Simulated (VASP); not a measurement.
SiC:

```xyz
8
Lattice="3.1360 0.0000 0.0000 -1.5680 2.7159 0.0000 0.0000 0.0000 10.2682" Properties=species:S:1:pos:R:3 pbc="T T T"
Si    0.0000    0.0000    1.9293
Si    0.0000    0.0000    7.0634
Si    0.0000    1.8106    4.4958
Si    1.5680    0.9053    9.6299
C     0.0000    0.0000    0.0047
C     0.0000    0.0000    5.1388
C     0.0000    1.8106    2.5650
C     1.5680    0.9053    7.6991
```

Base run:

| Item | Value |
| --- | --- |
| Program | VASP 6.6.1 |
| Functional | revPBE |
| Dispersion | D3(BJ) |
| Potentials or basis | VASP PAW PBE potentials, release 64 (Si, C) |
| Cutoff | 520 eV |
| k mesh | 10 × 10 × 3 |
| Occupations | fermi-dirac, width 0.05 eV |
| Spin | no spin polarisation |

Its results: band gap on the k mesh 2.22 eV (least direct gap 3.32 eV); pressure -14.5 GPa; largest force 0.010 eV/Å.

**Question.** The run is repeated on the same cell with these changes: functional from revPBE to PBE. What comes out?

**Answer.** Band gap on the k mesh 2.21 eV (least direct gap 3.32 eV); pressure -12.2 GPa; largest force 0.013 eV/Å.

Caveats: the cell stands under tension; the PAW data sets were made with another functional, which shifts forces and pressure a little (at least some runs).

A k mesh can miss the band edges.

Wall-clock times with 8 atoms in the input: PBE+D3(BJ) single point, 42 s; revPBE+D3(BJ) single point, 45 s. They ran on one MPI rank of Intel Xeon Platinum 8375C (Ice Lake). Launch command: `mpirun -np 1 vasp_std > vasp.out`. Each time covers all that its run computed. The hosts were shared with other jobs.
